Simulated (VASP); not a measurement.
# LiAlF (an interface model) in VASP: relaxation of the atoms with PBE

Aim: the relaxation of the atoms of LiAlF (an interface model) with PBE.

Everything below comes from runs of VASP 6.6.1. Logs are shortened: lines on timing, memory, paths and dates and some standing lists are left out, and cuts for length are marked.

### Step 1. The cell of the first run

The cell holds layers of an interface, 12 atoms: a = 2.876 Å, b = 2.876 Å, c = 25.912 Å, α = 90.00°, β = 90.00°, γ = 90.00°.

### Step 2. Relaxation of the atoms, PBE

File INCAR:

```
SYSTEM = LiAlF
PREC = Accurate
ENCUT = 650
EDIFF = 1E-7
ISMEAR = 1
SIGMA = 0.1
LREAL = .False.
LASPH = .True.
NELM = 120
ALGO = Normal
ISIF = 2
LWAVE = .False.
LCHARG = .False.
LDIPOL = .True.
IDIPOL = 3
DIPOL = 0.5 0.5 0.450
GGA = PE
IBRION = 2
NSW = 90
EDIFFG = -0.08
GGA_COMPAT = .False.
NELMIN = 4
NELMDL = -8
```

File KPOINTS:

```
regular mesh
0
Gamma
  8 8 1
  0 0 0
```

File POSCAR:

```
LiAlF
1.0
    2.8758975626      0.0000000000      0.0000000000
    0.0000000000      2.8758975626      0.0000000000
    0.0000000000      0.0000000000     25.9119087061
Li F Al
4 4 4
Direct
    0.0000000000      0.0000000000      0.2315537643
    0.5000000000      0.5000000000      0.3100337660
    0.0000000000      0.0000000000      0.3885137677
    0.5000000000      0.5000000000      0.4669937695
    0.5000000000      0.5000000000      0.2315537643
    0.0000000000      0.0000000000      0.3100337660
    0.5000000000      0.5000000000      0.3885137677
    0.0000000000      0.0000000000      0.4669937695
    0.0000000000      0.0000000000      0.5345302840
    0.5000000000      0.5000000000      0.6125022679
    0.0000000000      0.0000000000      0.6904742518
    0.5000000000      0.5000000000      0.7684462357
```

Potentials or basis: VASP PAW PBE potentials, release 64 (Li_sv, F, Al).

Launch:

```console
> cat potpaw_PBE.64/Li_sv/POTCAR potpaw_PBE.64/F/POTCAR potpaw_PBE.64/Al/POTCAR > POTCAR
> mpirun -np 1 vasp_std > vasp.out
```

OUTCAR:

```text
SYSTEM = LiAlF
   PREC = Accurate
   ENCUT = 650
   EDIFF = 1E-7
   ISMEAR = 1
   LREAL = .False.
   LASPH = .True.
   NELM = 120
   ISIF = 2
   GGA = PE
   IBRION = 2
   NSW = 90
   EDIFFG = -0.08
   NELMIN = 4
   NELMDL = -8

 ion  position               nearest neighbor table
   1  0.000  0.000  0.232-   6 2.03   5 2.03   5 2.03   5 2.03   5 2.03
   2  0.500  0.500  0.310-   5 2.03   7 2.03   6 2.03   6 2.03   6 2.03   6 2.03
   3  0.000  0.000  0.389-   6 2.03   8 2.03   7 2.03   7 2.03   7 2.03   7 2.03
   4  0.500  0.500  0.467-   7 2.03   8 2.03   8 2.03   8 2.03   8 2.03   9 2.68   9 2.68   9 2.68
                             9 2.68
   5  0.500  0.500  0.232-   2 2.03   1 2.03   1 2.03   1 2.03   1 2.03
   6  0.000  0.000  0.310-   1 2.03   3 2.03   2 2.03   2 2.03   2 2.03   2 2.03
   7  0.500  0.500  0.389-   2 2.03   4 2.03   3 2.03   3 2.03   3 2.03   3 2.03
   8  0.000  0.000  0.467-   9 1.75   3 2.03   4 2.03   4 2.03   4 2.03   4 2.03
   9  0.000  0.000  0.535-   8 1.75   4 2.68   4 2.68   4 2.68   4 2.68  10 2.87  10 2.87  10 2.87
                            10 2.87
  10  0.500  0.500  0.613-   9 2.87  11 2.87   9 2.87  11 2.87   9 2.87  11 2.87   9 2.87  11 2.87

  11  0.000  0.000  0.690-  10 2.87  12 2.87  10 2.87  12 2.87  10 2.87  12 2.87  10 2.87  12 2.87

  12  0.500  0.500  0.768-  11 2.87  11 2.87  11 2.87  11 2.87

  LATTYP: Found a simple tetragonal cell.
 ALAT       =     2.8758975626
 C/A-ratio  =     9.0100249199

  Lattice vectors:

 A1 = (   2.8758975626,   0.0000000000,   0.0000000000)
 A2 = (   0.0000000000,   2.8758975626,   0.0000000000)
 A3 = (   0.0000000000,   0.0000000000,  25.9119087061)

Analysis of symmetry for initial positions (statically):
=====================================================================
 Subroutine PRICEL returns:
 Original cell was already a primitive cell.

 Routine SETGRP: Setting up the symmetry group for a
 simple tetragonal supercell.

 Subroutine GETGRP returns: Found  8 space group operations
 (whereof  8 operations were pure point group operations)
 out of a pool of 16 trial point group operations.

The static configuration has the point symmetry C_4v.

Analysis of symmetry for dynamics (positions and initial velocities):
=====================================================================
 Subroutine PRICEL returns:
 Original cell was already a primitive cell.

 Routine SETGRP: Setting up the symmetry group for a
 simple tetragonal supercell.

 Subroutine GETGRP returns: Found  8 space group operations
 (whereof  8 operations were pure point group operations)
 out of a pool of 16 trial point group operations.

The dynamic configuration has the point symmetry C_4v.

 Subroutine INISYM returns: Found  8 space group operations
 (whereof  8 operations are pure point group operations),
 and found     1 'primitive' translations

----------------------------------------------------------------------------------------

                                     Primitive cell

  volume of cell :     214.3119

  direct lattice vectors                    reciprocal lattice vectors
     2.875897563  0.000000000  0.000000000     0.347717531  0.000000000  0.000000000
     0.000000000  2.875897563  0.000000000     0.000000000  0.347717531  0.000000000
     0.000000000  0.000000000 25.911908706     0.000000000  0.000000000  0.038592294

  length of vectors
     2.875897563  2.875897563 25.911908706     0.347717531  0.347717531  0.038592294

  position of ions in fractional coordinates (direct lattice)
     0.000000000  0.000000000  0.231553764
     0.500000000  0.500000000  0.310033766
     0.000000000  0.000000000  0.388513768
     0.500000000  0.500000000  0.466993770
     0.500000000  0.500000000  0.231553764
     0.000000000  0.000000000  0.310033766
     0.500000000  0.500000000  0.388513768
     0.000000000  0.000000000  0.466993770
     0.000000000  0.000000000  0.534530284
     0.500000000  0.500000000  0.612502268
     0.000000000  0.000000000  0.690474252
     0.500000000  0.500000000  0.768446236

  ion indices of the primitive-cell ions
   primitive index   ion index
                 1           1
                 2           2
                 3           3
                 4           4
                 5           5
                 6           6
                 7           7
                 8           8
                 9           9
                10          10
                11          11
                12          12

----------------------------------------------------------------------------------------

 KPOINTS: regular mesh

Automatic generation of k-mesh.
 Grid dimensions read from file:
 generate k-points for:    8    8    1

 Generating k-lattice:

  Cartesian coordinates                     Fractional coordinates (reciprocal lattice)
     0.043464691  0.000000000  0.000000000     0.125000000  0.000000000  0.000000000
     0.000000000  0.043464691  0.000000000     0.000000000  0.125000000  0.000000000
     0.000000000  0.000000000  0.038592294     0.000000000  0.000000000  1.000000000

  Length of vectors
     0.043464691  0.043464691  0.038592294

  Shift w.r.t. Gamma in fractional coordinates (k-lattice)
     0.000000000  0.000000000  0.000000000

 Subroutine IBZKPT returns following result:
 ===========================================

 Found     15 irreducible k-points:

 Following reciprocal coordinates:
            Coordinates               Weight
  0.000000  0.000000  0.000000      1.000000
  0.125000  0.000000  0.000000      4.000000
  0.250000  0.000000  0.000000      4.000000
  0.375000  0.000000  0.000000      4.000000
  0.500000  0.000000  0.000000      2.000000
  0.125000  0.125000  0.000000      4.000000
  0.250000  0.125000  0.000000      8.000000
  0.375000  0.125000  0.000000      8.000000
  0.500000  0.125000  0.000000      4.000000
  0.250000  0.250000  0.000000      4.000000
  0.375000  0.250000  0.000000      8.000000
  0.500000  0.250000  0.000000      4.000000
  0.375000  0.375000  0.000000      4.000000
  0.500000  0.375000  0.000000      4.000000
  0.500000  0.500000  0.000000      1.000000
   k-points           NKPTS =     15   k-points in BZ     NKDIM =     15   number of bands    NBANDS=     33
   number of dos      NEDOS =    301   number of ions     NIONS =     12
   total plane-waves  NPLWV = 124416
   dimension x,y,z NGX =    24 NGY =   24 NGZ =  216
   dimension x,y,z NGXF=    48 NGYF=   48 NGZF=  432
   ions per type =               4   4   4
   NGX,Y,Z   is equivalent  to a cutoff of  13.87, 13.87, 13.86 a.u.
   NGXF,Y,Z  is equivalent  to a cutoff of  27.75, 27.75, 27.72 a.u.
 SYSTEM =  LiAlF
   PREC   = accura    normal or accurate (medium, high low for compatibility)
   ISTART =      0    job   : 0-new  1-cont  2-samecut
   ICHARG =      2    charge: 1-file 2-atom 10-const
   ISPIN  =      1    spin polarized calculation?
   LNONCOLLINEAR =      F non collinear calculations
   LSORBIT =      F    spin-orbit coupling
   LASPH  =      T    aspherical Exc in radial PAW
   ENCUT  =  650.0 eV  47.77 Ry    6.91 a.u.   5.98  5.98 53.87*2*pi/ulx,y,z
   NELM   =    120;   NELMIN=  4; NELMDL= -8     # of ELM steps
   EDIFF  = 0.1E-06   stopping-criterion for ELM
   LREAL  =      F    real-space projection
   EDIFFG = -.8E-01   stopping-criterion for IOM
   NSW    =     90    number of steps for IOM
   IBRION =      2    ionic relax: 0-MD 1-quasi-New 2-CG
   NFREE  =      1    steps in history (QN), initial steepest desc. (CG)
   ISIF   =      2    stress and relaxation
   ISYM   =      2    0-nonsym 1-usesym 2-fastsym
   POTIM  = 0.5000    time-step for ionic-motion
   TEBEG  =    0.0;   TEEND  =   0.0 temperature during run
   PSTRESS=    0.0 pullay stress
   NELECT =      52.0000    total number of electrons
   NUPDOWN=      -1.0000    fix difference up-down
   EMIN   =  10.00;   EMAX   =-10.00  energy-range for DOS
   EFERMI =   0.00;   METHOD = LEGACY
   ISMEAR =     1;   SIGMA  =   0.10  broadening in eV -4-tet -1-fermi 0-gaus
   EFERMI_NEDOS =   21; number of points for ismear=-14 and -15
   IALGO  =     38    algorithm
   IMIX   =      4    mixing-type and parameters
     AMIX     =   0.40;   BMIX     =  1.00
     AMIX_MAG =   1.60;   BMIX_MAG =  1.00
  volume/ion in A,a.u.               =      17.86       120.52
  Fermi-wavevector in a.u.,A,eV,Ry     =   1.021082  1.929565 14.185544  1.042608
  Thomas-Fermi vector in A             =   2.154687
   LORBIT       =      0    0 simple, 1 ext, 2 COOP (PROOUT), +10 PAW based schemes
   GGA     = PE    functional components
   LHFCALC =     F    Hartree Fock is set to
   AEXX    =    0.0000 exact exchange contribution
   IVDW    =     0    specifies the selected vdW correction
   LEPSILON=     F    determine dielectric tensor
   LRPA    =     F    only Hartree local field effects (RPA)
 conjugate gradient relaxation of ions
 non-spin polarized calculation
 Methfessel and Paxton  Order N= 1 SIGMA  =   0.10
  energy-cutoff  :      650.00
  volume of cell :      214.31
 maximum number of plane-waves:      8142
 NGX is ok and might be reduce to    24
   NGX = 11   NGY = 11   NGZ =107

 dipolmoment           0.000000      0.000000     -0.019321 electrons x Angstroem

--------------------------------------- Ionic step        1  -------------------------------------------

 number of electron      51.9999936 magnetization

 Free energy of the ion-electron system (eV)
  ---------------------------------------------------
  ext. energy  EPLUGINS =         0.00000000
  ---------------------------------------------------
  free energy    TOTEN  =       -51.04648848 eV

  energy without entropy =      -51.04402422  energy(sigma->0) =      -51.04566706

------------------------ aborting loop because EDIFF is reached ----------------------------------------

  FORCE on cell =-STRESS in cart. coord.  units (eV):
  Direction    XX          YY          ZZ          XY          YZ          ZX
  --------------------------------------------------------------------------------------
  -------------------------------------------------------------------------------------
  Total       -0.6978209     -0.6978209      7.8198676      0.0000000      0.0000000      0.0000000
  in kB       -5.2168498     -5.2168498     58.4606649      0.0000000      0.0000000      0.0000000
  external PRESSURE =      16.0089884 kB  Pullay stress =       0.0000000 kB
[... 119 lines left out ...]
  FREE ENERGIE OF THE ION-ELECTRON SYSTEM (eV)
  ---------------------------------------------------
  free  energy   TOTEN  =       -51.7109446179 eV

  energy  without entropy=      -51.7106818404  energy(sigma->0) =      -51.71085703

 vacuum level on the upper side and lower side of the slab       (xc-potential included)         0.342        -1.944

[... ionic steps 4 to 19 ...]

--------------------------------------- Ionic step       20  -------------------------------------------

 number of electron      51.9999955 magnetization

------------------------ aborting loop because EDIFF is reached ----------------------------------------
[... 87 lines left out ...]
--------------------------------------- Ionic step       22  -------------------------------------------

 number of electron      51.9999956 magnetization

 dipolmoment           0.000000      0.000000      0.042007 electrons x Angstroem

 Free energy of the ion-electron system (eV)
  ---------------------------------------------------
  ext. energy  EPLUGINS =         0.00000000
  ---------------------------------------------------
  free energy    TOTEN  =       -52.25359852 eV

  energy without entropy =      -52.25431904  energy(sigma->0) =      -52.25383869

 E-fermi :   2.1675     XC(G=0):  -7.0247

 val. band max:        2.0730161896   @ k =   0.3750   0.1250   0.0000
 cond. band min:       2.1717905967   @ k =   0.5000   0.0000   0.0000
 fundamental gap:      0.0987744071
 Fermi energy:         2.1674541598

 k-point     1 :       0.0000    0.0000    0.0000
  band No.  band energies     occupation
      1     -43.4645      2.00000
      2     -43.4133      2.00000
      3     -43.3395      2.00000
      4     -43.2762      2.00000
      5     -22.1626      2.00000
      6     -21.8996      2.00000
[... 529 lines left out ...]
     32       4.4625      0.00000
     33       5.6436      0.00000

------------------------ aborting loop because EDIFF is reached ----------------------------------------

 vacuum level on the upper side and lower side of the slab       (xc-potential included)        -0.818        -1.361

  FORCE on cell =-STRESS in cart. coord.  units (eV):
  Direction    XX          YY          ZZ          XY          YZ          ZX
  --------------------------------------------------------------------------------------
  -------------------------------------------------------------------------------------
  Total       -3.3505347     -3.3505347     -0.0358897      0.0000000     -0.0000000      0.0000000
  in kB      -25.0483125    -25.0483125     -0.2683084      0.0000000     -0.0000000      0.0000000
  external PRESSURE =     -16.7883111 kB  Pullay stress =       0.0000000 kB
[... 27 lines left out ...]
  FREE ENERGIE OF THE ION-ELECTRON SYSTEM (eV)
  ---------------------------------------------------
  free  energy   TOTEN  =       -52.2535985206 eV

  energy  without entropy=      -52.2543190392  energy(sigma->0) =      -52.25383869

 reached required accuracy - stopping structural energy minimisation

 vacuum level on the upper side and lower side of the slab         5.144         4.584
```

Run time: 2.4 h. Hardware: 1 thread of Intel Xeon 8259CL, shared host; peak memory 0.44 GiB.

What came out:

```
Free energy                  : -52.2536 eV
Energy gained by relaxing    : 100.6 meV/atom
Ionic steps                  : 22
Largest force after relaxing : 0.055 eV/Å
Band gap on the k mesh       : zero (bands 26 and 27 overlap by 2.43 eV)
```

Forces on the atoms (eV/Å):
```
Li   0.000  0.000  0.021
Li   0.000  0.000  0.018
Li   0.000  0.000 -0.018
Li   0.000  0.000 -0.011
F    0.000  0.000  0.036
F    0.000  0.000 -0.028
F    0.000  0.000 -0.045
F    0.000  0.000 -0.055
Al   0.000  0.000  0.012
Al   0.000  0.000  0.009
Al   0.000  0.000  0.055
Al   0.000  0.000  0.005
```

The path:
| step | energy change (eV) | largest force (eV/Å) | pressure (GPa) |
| --- | --- | --- | --- |
| 1 | 0.0000 | 4.0428 | 1.60 |
| 2 | -0.6635 | 0.6977 | 0.51 |
| 3 | -0.6645 | 0.7589 | 0.52 |
| 4 | -0.6657 | 0.7323 | 0.51 |
| 5 | -0.7392 | 0.5260 | 0.47 |
| 6 | -0.8030 | 0.6224 | 0.48 |
| 7 | -0.8525 | 0.5580 | 0.43 |
| 8 | -0.9392 | 0.3699 | 0.41 |
| 9 | -0.9500 | 0.5688 | 0.45 |
| 10 | -0.9993 | 0.3569 | 0.35 |
| 11 | -1.0257 | 0.4065 | 0.26 |
| 12 | -1.0622 | 0.2503 | 0.02 |
| 13 | -1.0680 | 0.3827 | -0.09 |
| 14 | -1.1023 | 0.2321 | -0.42 |
| 15 | -1.1138 | 0.3438 | -0.72 |
| 16 | -1.1470 | 0.2542 | -1.04 |
| 17 | -1.1637 | 0.2620 | -1.45 |
| 18 | -1.1916 | 0.1663 | -1.64 |
| 19 | -1.1966 | 0.1592 | -1.74 |
| 20 | -1.2038 | 0.1118 | -1.72 |
| 21 | -1.2039 | 0.1021 | -1.72 |
| 22 | -1.2071 | 0.0554 | -1.68 |

Final structure:
```
Li F Al
1.0
     2.87590    0.00000    0.00000
     0.00000    2.87590    0.00000
     0.00000    0.00000   25.91191
Li F Al
4 4 4
Direct
  0.00000 0.00000 0.21771
  0.50000 0.50000 0.29449
  0.00000 0.00000 0.37428
  0.50000 0.50000 0.45153
  0.50000 0.50000 0.21509
  0.00000 0.00000 0.29516
  0.50000 0.50000 0.37407
  0.00000 0.00000 0.45270
  0.00000 0.00000 0.56504
  0.50000 0.50000 0.64412
  0.00000 0.00000 0.71821
  0.50000 0.50000 0.79775
```

Levels at points of the mesh, in eV from the Fermi level:
```tsv
k point	band 22	band 23	band 24	band 25	band 26	band 27	band 28	band 29	band 30	band 31
(0.00, 0.00, 0.00)	-4.50	-4.50	-3.97	-1.76	1.73	2.47	3.54	4.44	5.20	5.60
(0.50, 0.00, 0.00)	-4.64	-4.51	-4.38	-2.78	-2.70	0.00	0.15	2.20	2.45	5.69
(0.50, 0.50, 0.00)	-2.54	-1.23	-1.23	-1.13	-1.13	0.28	0.33	0.74	0.74	2.20
```

Caveat: the relaxation stopped at a loose force limit of 0.08 eV/Å, so its end isn't a converged minimum.

The gap in the log of VASP goes by the Fermi energy; the results here count the filled bands.